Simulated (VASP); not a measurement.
# HPbNO4 (P1) in VASP: single point with PBE

Aim: the single point of HPbNO4 with PBE.

Everything below comes from runs of VASP 6.6.1. Logs are shortened: lines on timing, memory, paths and dates and some standing lists are left out, and cuts for length are marked.

### 1 The cell of the first run

The typed cell holds 7 atoms: a = 4.302 Å, b = 5.570 Å, c = 5.608 Å, α = 98.89°, β = 112.48°, γ = 112.11°.

The cell was generated, and may not be a known phase.

### 2 Single point, PBE

File INCAR:

```
  ALGO = Normal
  EDIFF = 1E-6
  ENCUT = 600
  GGA = PE
  GGA_COMPAT = False
  ISIF = 2
  ISMEAR = 0
  LASPH = True
  LCHARG = False
  LREAL = False
  LWAVE = False
  NBANDS = 31
  NELM = 120
  PREC = Accurate
  SIGMA = 0.1
```

File KPOINTS:

```
k-points
0
Gamma
  6 4 4
```

File POSCAR:

```
HPbNO4
1.0
    4.3019242781      0.0000000000      0.0000000000
   -2.0964827531      5.1609256383      0.0000000000
   -2.1443791553     -1.8063508109      4.8571417609
H Pb N O
1 1 1 4
Direct
    0.9957063643      0.0404849700      0.9147777061
    0.5042638374      0.8188040320      0.1457076156
    0.0061014947      0.4719343623      0.5000452687
    0.0006446448      0.9292457704      0.0323075297
    0.1918448202      0.7329596210      0.6066637770
    0.8151929427      0.3606306404      0.2404705853
    0.0114570259      0.3249942739      0.6505188677
```

Potentials or basis: VASP PAW PBE potentials, release 64 (H, Pb_d, N, O).

On the command line:

```sh
$ cat potpaw_PBE.64/H/POTCAR potpaw_PBE.64/Pb_d/POTCAR potpaw_PBE.64/N/POTCAR potpaw_PBE.64/O/POTCAR > POTCAR
$ mpirun -np 1 vasp_std > vasp.out
```

OUTCAR:

```text
EDIFF = 1E-6
   ENCUT = 600
   GGA = PE
   ISIF = 2
   ISMEAR = 0
   LASPH = True
   LREAL = False
   NELM = 120
   PREC = Accurate

 ion  position               nearest neighbor table
   1  0.996  0.040  0.915-   4 0.97
   2  0.504  0.819  0.146-   4 2.35   4 2.36   6 2.67   5 2.67   7 2.92   7 2.98
   3  0.006  0.472  0.500-   7 1.26   5 1.27   6 1.27
   4  0.001  0.929  0.032-   1 0.97   2 2.35   2 2.36
   5  0.192  0.733  0.607-   3 1.27   2 2.67
   6  0.815  0.361  0.240-   3 1.27   2 2.67
   7  0.011  0.325  0.651-   3 1.26   2 2.92   2 2.98

  LATTYP: Found a triclinic cell.
 ALAT       =     8.3054778995
 B/A-ratio  =     0.5179622811
 C/A-ratio  =     0.7107695795
 COS(alpha) =     0.0103438019
 COS(beta)  =     0.3612119451
 COS(gamma) =     0.7835028739

  Lattice vectors:

 A1 = (  -6.5073658031,  -5.1609256383,   0.0000000000)
 A2 = (  -4.3019242781,   0.0000000000,   0.0000000000)
 A3 = (  -0.0610623697,  -3.3545748274,  -4.8571417609)

Analysis of symmetry for initial positions (statically):
=====================================================================
 Subroutine PRICEL returns:
 Original cell was already a primitive cell.

 Routine SETGRP: Setting up the symmetry group for a
 triclinic supercell.

 Subroutine GETGRP returns: Found  1 space group operations
 (whereof  1 operations were pure point group operations)
 out of a pool of  2 trial point group operations.

The static configuration has the point symmetry C_1 .

Analysis of symmetry for dynamics (positions and initial velocities):
=====================================================================
 Subroutine PRICEL returns:
 Original cell was already a primitive cell.

 Routine SETGRP: Setting up the symmetry group for a
 triclinic supercell.

 Subroutine GETGRP returns: Found  1 space group operations
 (whereof  1 operations were pure point group operations)
 out of a pool of  2 trial point group operations.

The dynamic configuration has the point symmetry C_1 .

 Subroutine INISYM returns: Found  1 space group operations
 (whereof  1 operations are pure point group operations),
 and found     1 'primitive' translations

----------------------------------------------------------------------------------------

                                     Primitive cell

  volume of cell :     107.8378

  direct lattice vectors                    reciprocal lattice vectors
     4.301924278  0.000000000  0.000000000     0.232454115  0.094428030  0.137743541
    -2.096482753  5.160925638  0.000000000     0.000000000  0.193763691  0.072059910
    -2.144379155 -1.806350811  4.857141761     0.000000000  0.000000000  0.205882399

  length of vectors
     4.301924278  5.570493100  5.608305564     0.286225176  0.206729288  0.205882399

  position of ions in fractional coordinates (direct lattice)
     0.995706364  0.040484970  0.914777706
     0.504263837  0.818804032  0.145707616
     0.006101495  0.471934362  0.500045269
     0.000644645  0.929245770  0.032307530
     0.191844820  0.732959621  0.606663777
     0.815192943  0.360630640  0.240470585
     0.011457026  0.324994274  0.650518868

  ion indices of the primitive-cell ions
   primitive index   ion index
                 1           1
                 2           2
                 3           3
                 4           4
                 5           5
                 6           6
                 7           7

----------------------------------------------------------------------------------------

 KPOINTS: k-points

Automatic generation of k-mesh.
 Grid dimensions read from file:
 generate k-points for:    6    4    4

 Generating k-lattice:

  Cartesian coordinates                     Fractional coordinates (reciprocal lattice)
     0.038742352  0.015738005  0.022957257     0.166666667  0.000000000 -0.000000000
     0.000000000  0.048440923  0.018014978     0.000000000  0.250000000  0.000000000
     0.000000000  0.000000000  0.051470600     0.000000000  0.000000000  0.250000000

  Length of vectors
     0.047704196  0.051682322  0.051470600

  Shift w.r.t. Gamma in fractional coordinates (k-lattice)
     0.000000000  0.000000000  0.000000000

 Subroutine IBZKPT returns following result:
 ===========================================

 Found     52 irreducible k-points:

 Following reciprocal coordinates:
            Coordinates               Weight
  0.000000  0.000000  0.000000      1.000000
  0.166667  0.000000 -0.000000      2.000000
  0.333333 -0.000000 -0.000000      2.000000
  0.500000 -0.000000  0.000000      1.000000
  0.000000  0.250000 -0.000000      2.000000
  0.166667  0.250000 -0.000000      2.000000
[... 16 lines left out ...]
  0.333333  0.250000  0.250000      2.000000
  0.500000  0.250000  0.250000      2.000000
 [... further k-points ...]
   k-points           NKPTS =     52   k-points in BZ     NKDIM =     52   number of bands    NBANDS=     31
   number of dos      NEDOS =    301   number of ions     NIONS =      7
   total plane-waves  NPLWV =  82944
   dimension x,y,z NGX =    36 NGY =   48 NGZ =   48
   dimension x,y,z NGXF=    72 NGYF=   96 NGZF=   96
   ions per type =               1   1   1   4
   NGX,Y,Z   is equivalent  to a cutoff of  13.91, 14.33, 14.23 a.u.
   NGXF,Y,Z  is equivalent  to a cutoff of  27.82, 28.65, 28.46 a.u.
 SYSTEM =  unknown system
   PREC   = accura    normal or accurate (medium, high low for compatibility)
   ISTART =      0    job   : 0-new  1-cont  2-samecut
   ICHARG =      2    charge: 1-file 2-atom 10-const
   ISPIN  =      1    spin polarized calculation?
   LNONCOLLINEAR =      F non collinear calculations
   LSORBIT =      F    spin-orbit coupling
   LASPH  =      T    aspherical Exc in radial PAW
   ENCUT  =  600.0 eV  44.10 Ry    6.64 a.u.   8.59 11.13 11.20*2*pi/ulx,y,z
   NELM   =    120;   NELMIN=  2; NELMDL= -5     # of ELM steps
   EDIFF  = 0.1E-05   stopping-criterion for ELM
   LREAL  =      F    real-space projection
   EDIFFG = 0.1E-04   stopping-criterion for IOM
   NSW    =      0    number of steps for IOM
   IBRION =     -1    ionic relax: 0-MD 1-quasi-New 2-CG
   NFREE  =      0    steps in history (QN), initial steepest desc. (CG)
   ISIF   =      2    stress and relaxation
   ISYM   =      2    0-nonsym 1-usesym 2-fastsym
   POTIM  = 0.5000    time-step for ionic-motion
   TEBEG  =    0.0;   TEEND  =   0.0 temperature during run
   PSTRESS=    0.0 pullay stress
   NELECT =      44.0000    total number of electrons
   NUPDOWN=      -1.0000    fix difference up-down
   EMIN   =  10.00;   EMAX   =-10.00  energy-range for DOS
   EFERMI =   0.00;   METHOD = LEGACY
   ISMEAR =     0;   SIGMA  =   0.10  broadening in eV -4-tet -1-fermi 0-gaus
   EFERMI_NEDOS =   21; number of points for ismear=-14 and -15
   IALGO  =     38    algorithm
   IMIX   =      4    mixing-type and parameters
     AMIX     =   0.40;   BMIX     =  1.00
     AMIX_MAG =   1.60;   BMIX_MAG =  1.00
  volume/ion in A,a.u.               =      15.41       103.96
  Fermi-wavevector in a.u.,A,eV,Ry     =   1.214233  2.294568 20.059908  1.474362
  Thomas-Fermi vector in A             =   2.349659
   LORBIT       =      0    0 simple, 1 ext, 2 COOP (PROOUT), +10 PAW based schemes
   GGA     = PE    functional components
   LHFCALC =     F    Hartree Fock is set to
   AEXX    =    0.0000 exact exchange contribution
   IVDW    =     0    specifies the selected vdW correction
   LEPSILON=     F    determine dielectric tensor
   LRPA    =     F    only Hartree local field effects (RPA)
 non-spin polarized calculation
 Gauss-broadening in eV      SIGMA  =   0.10
  energy-cutoff  :      600.00
  volume of cell :      107.84
 maximum number of plane-waves:      3614
 NGX is ok and might be reduce to    36
   NGX = 17   NGY = 23   NGZ = 23

 number of electron      44.0000001 magnetization

 Free energy of the ion-electron system (eV)
  ---------------------------------------------------
  ext. energy  EPLUGINS =         0.00000000
  ---------------------------------------------------
  free energy    TOTEN  =       -40.36355723 eV

  energy without entropy =      -40.36355723  energy(sigma->0) =      -40.36355723

 E-fermi :   0.9975     XC(G=0):  -8.3156

 val. band max:        0.4536144146   @ k =   0.5000  -0.0000   0.0000
 cond. band min:       3.2440709326   @ k =   0.3333   0.2500   0.5000
 fundamental gap:      2.7904565179
 Fermi energy:         0.9975259247

 k-point     1 :       0.0000    0.0000    0.0000
  band No.  band energies     occupation
      1     -25.6738      2.00000
      2     -20.1706      2.00000
      3     -20.1550      2.00000
      4     -17.2322      2.00000
      5     -14.8535      2.00000
      6     -14.8488      2.00000
[... 23 lines left out ...]
     30      11.2582      0.00000
     31      11.6239      0.00000

 k-point     2 :       0.1667    0.0000   -0.0000
  band No.  band energies     occupation
      1     -25.6716      2.00000
      2     -20.1717      2.00000
      3     -20.1561      2.00000
      4     -17.2098      2.00000
      5     -14.8625      2.00000
      6     -14.8540      2.00000
[... 23 lines left out ...]
     30      11.4517      0.00000
     31      11.7532      0.00000

 k-point     3 :       0.3333   -0.0000   -0.0000
  band No.  band energies     occupation
      1     -25.6674      2.00000
      2     -20.1732      2.00000
      3     -20.1576      2.00000
      4     -17.1673      2.00000
      5     -14.8780      2.00000
      6     -14.8667      2.00000
[... 703 lines left out ...]
     30      11.0791      0.00000
     31      12.3844      0.00000

 k-point    24 :       0.5000    0.2500    0.2500
  band No.  band energies     occupation
      1     -25.6671      2.00000
      2     -20.1750      2.00000
      3     -20.1520      2.00000
      4     -17.1478      2.00000
      5     -14.8709      2.00000
      6     -14.8513      2.00000
[... 23 lines left out ...]
     30      10.6418      0.00000
     31      12.2860      0.00000

 [... further k-points ...]

------------------------ aborting loop because EDIFF is reached ----------------------------------------

  FORCE on cell =-STRESS in cart. coord.  units (eV):
  Direction    XX          YY          ZZ          XY          YZ          ZX
  --------------------------------------------------------------------------------------
  -------------------------------------------------------------------------------------
  Total       -0.3872698      0.6800451      0.6564836      0.0095975     -0.0769580      0.0221535
  in kB       -5.7537775     10.1036237      9.7535639      0.1425927     -1.1433868      0.3291408
  external PRESSURE =       4.7011367 kB  Pullay stress =       0.0000000 kB

 VOLUME and BASIS-vectors are now :
 -----------------------------------------------------------------------------
  energy-cutoff  :      600.00
  volume of cell :      107.84
      direct lattice vectors                 reciprocal lattice vectors
     4.301924278  0.000000000  0.000000000     0.232454115  0.094428030  0.137743541
    -2.096482753  5.160925638  0.000000000     0.000000000  0.193763691  0.072059910
    -2.144379155 -1.806350811  4.857141761     0.000000000  0.000000000  0.205882399

 POSITION                                       TOTAL-FORCE (eV/Angst)
 -----------------------------------------------------------------------------------
      2.23695     -1.44347      4.44320         0.001630      0.110573     -0.079016
      0.14024      3.96259      0.70772         0.001809      0.019170     -0.008495
     -2.03544      1.53236      2.42879         0.004519      0.022833     -0.030369
     -2.01465      4.73741      0.15692        -0.001509     -0.103324      0.073657
     -2.01225      2.68690      2.94665         0.004576      0.320105      0.197555
      2.23518      1.42681      1.16800        -0.010224     -0.080227     -0.362629
     -2.02702      0.50221      3.15966        -0.000800     -0.289129      0.209298
 -----------------------------------------------------------------------------------
    total drift:                               -0.000338     -0.000350     -0.000948

  FREE ENERGIE OF THE ION-ELECTRON SYSTEM (eV)
  ---------------------------------------------------
  free  energy   TOTEN  =       -40.3635572258 eV

  energy  without entropy=      -40.3635572258  energy(sigma->0) =      -40.36355723
```

It took 2.5 min on 1 thread of Intel Xeon Platinum 8488C (Sapphire Rapids), shared host; peak memory 0.39 GiB.

Results:

```
Free energy            : -40.3636 eV
Pressure               : 0.5 GPa
Largest force          : 0.376 eV/Å
Band gap on the k mesh : 2.79 eV (least direct gap 3.10 eV)
```

Forces in eV/Å, atoms in the order of the input:
```
H    0.002  0.111 -0.079
Pb   0.002  0.019 -0.008
N    0.005  0.023 -0.030
O   -0.002 -0.103  0.074
O    0.005  0.320  0.198
O   -0.010 -0.080 -0.363
O   -0.001 -0.289  0.209
```

Stress tensor (GPa, compression positive):
```
-0.58  0.01  0.03
 0.01  1.01 -0.11
 0.03 -0.11  0.98
```

Caveat: spin-orbit coupling is left out, which moves the levels of the heavy elements. A k mesh can miss the band edges.
